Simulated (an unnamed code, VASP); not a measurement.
**Two plane-wave programs on Ga2SbP**

```xyz
4
Lattice="4.2211 0.0000 0.0000 0.0000 4.2211 0.0000 0.0000 0.0000 5.9892" Properties=species:S:1:pos:R:3 pbc="T T T"
P     0.0000    0.0000    0.0000
Ga    0.0000    2.1105    4.6501
Ga    2.1105    0.0000    1.3391
Sb    2.1105    2.1105    2.9946
```

Alike in both runs: task single point; functional PBE; k mesh 6 × 6 × 4; occupations fermi-dirac, width 0.02 eV; no spin polarisation.

|  | VASP | unnamed code |
| --- | --- | --- |
| version | VASP 6.6.1 | unnamed code |
| potentials or method | VASP PAW PBE potentials, release 64 (P, Ga_d, Sb) | plane waves, PAW |
| plane-wave cutoff (eV) | 520 | 420 |
| valence electrons in the cell | 36 | 46 |

```csv
,VASP,unnamed code,unnamed code less VASP
pressure (GPa),-2.8,-2.9,-0.06
rms of the force components (eV/Å),0.022,0.023,+0.0014
```

VASP's potentials hold 36 valence electrons a cell and the unnamed code's 46, so a difference there can come from the potentials and not from the codes.

Spin-orbit coupling is off throughout.

Cost of the runs:

- unnamed code: 4 s of wall time on 2 threads of an Arm Neoverse V2, started by `dft run input.yaml --threads 2 --pin off --max-ram 2764MiB --backend cpu --events-out ev --progress --plain --runs-dir out`.

Each time is that of a single run on a host shared with other jobs, which can slow it. A time includes anything else that the run computed. The unnamed code was a development build. These times show the scale of the cost.
